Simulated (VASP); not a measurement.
Input of a VASP 6.6.1 run:

Contents of INCAR:

```
SYSTEM = Cr2O
ALGO = Normal
EDIFF = 1E-6
ENCUT = 600
GGA = PE
GGA_COMPAT = .False.
ISIF = 2
ISMEAR = -1
LASPH = .True.
LCHARG = .False.
LREAL = .False.
LWAVE = .False.
NBANDS = 22
NELM = 120
PREC = Accurate
SIGMA = 0.06122561905347299
```

KPOINTS

```
k-points
0
Gamma
  13 13 13
  0 0 0
```

Contents of POSCAR:

```
Cr2O
1.0
    0.0000000000      2.4276465720      2.4276465720
    2.4276465720      0.0000000000      2.4276465720
    2.4276465720      2.4276465720      0.0000000000
Cr O
2 1
Direct
    0.2500000000      0.2500000000      0.2500000000
    0.7500000000      0.7500000000      0.7500000000
    0.0000000000      0.0000000000      0.0000000000
```

Potentials or basis: VASP PAW PBE potentials, release 64 (Cr_pv, O).

Launch:

```bash
$ cat potpaw_PBE.64/Cr_pv/POTCAR potpaw_PBE.64/O/POTCAR > POTCAR
$ mpirun -np 1 vasp_std > vasp.out
```

Task: Predict the pressure.

Result: 14.8 GPa.

Task: Predict the band gap on the k mesh.

Result: Zero (bands 15 and 16 overlap by 1.14 eV).

Caveat: the cell stands under pressure; the run has no spin polarisation. With open d or f shells a metallic result of PBE can be an artefact of self-interaction; +U or a hybrid may open a gap.

The PBE single point behind this (3 atoms in its input) took 36 s of wall time on one MPI rank of AMD EPYC 9R45 (Zen 5). The host was shared with other jobs.
